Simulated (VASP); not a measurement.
Runs of VASP 6.6.1 on CrTeS. The cell holds a slab with vacuum, 3 atoms: a = 3.322 Å, b = 3.322 Å, c = 30.082 Å, α = 90.00°, β = 90.00°, γ = 120.00°. 

```csv
level,k mesh,smearing,gap on the mesh (eV),largest force (eV/Å),work function (eV)
r2SCAN,6 × 6 × 1,fermi-dirac 0.02 eV,none,0.13,-
r2SCAN+D3(BJ),6 × 6 × 1,fermi-dirac 0.02 eV,none,0.13,5.45
r2SCAN,6 × 6 × 1,fermi-dirac 0.2 eV,none,0.14,-
r2SCAN,6 × 6 × 1,methfessel-paxton 0.2 eV,none,0.13,-
r2SCAN,4 × 4 × 1,fermi-dirac 0.02 eV,none,0.45,(a)
```

Alike in all rows: task single point; potentials or basis VASP PAW PBE potentials, release 64 (Cr_pv, S, Te); no spin polarisation; cell as given; cutoff (eV) 440.

Task: Fill in the values left out.

Result: (a) 5.29.

Caveats: all runs use coarse meshes; the PAW data sets were made with another functional, which shifts forces and pressure a little; spin-orbit coupling is left out, which moves the levels of the heavy elements; the run has no spin polarisation.

A k mesh can miss the band edges, and the runs leave out spin-orbit coupling on Te.

A gap of «none» marks levels without a gap at the run's occupations.

Wall time of the runs with 3 atoms in the input: r2SCAN single point (4 runs), 4.3 to 7.6 min each; r2SCAN+D3(BJ) single point, 7.1 min. They ran on one MPI rank of Intel Xeon 8259CL. Launch command: `mpirun -np 1 vasp_std > vasp.out`. Each time covers all that its run computed. The hosts were shared with other jobs.
